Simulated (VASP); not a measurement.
Here is a VASP 6.6.1 calculation.

File INCAR:

```
SYSTEM = Sc
  PREC = Accurate
  ENCUT = 500
  EDIFF = 1E-6
  ISMEAR = -1
  SIGMA = 0.1
  LREAL = .False.
  LASPH = .True.
  NELM = 120
  ALGO = Normal
  ISIF = 2
  LWAVE = .False.
  LCHARG = .False.
  GGA = PS
  NBANDS = 12
  GGA_COMPAT = .False.
```

File KPOINTS:

```
regular mesh
0
Gamma
  9 9 9
  0 0 0
```

The input POSCAR:

```
Sc
1.0
    0.0000000000      2.7320000000      2.7320000000
    2.7320000000      0.0000000000      2.7320000000
    2.7320000000      2.7320000000      0.0000000000
Sc
1
Direct
    0.0000000000      0.0000000000      0.0000000000
```

Potentials or basis: VASP PAW PBE potentials, release 64 (Sc_sv).

Run with:

```bash
$ cat potpaw_PBE.64/Sc_sv/POTCAR > POTCAR
$ mpirun -np 1 vasp_std > vasp.out
```

(1) Predict the pressure.

(2) What does it give for the band gap on the k mesh?

## Answers

(1) -11.4 GPa.

(2) zero (an odd number of electrons rules out a gap without spin polarisation).

Caveat: the cell stands under tension; the PAW data sets were made with another functional, which shifts forces and pressure a little.

Cost: the PBEsol single point behind this took 10 s of wall time on one MPI rank of Intel Xeon Platinum 8375C (Ice Lake). The host was shared with other jobs.
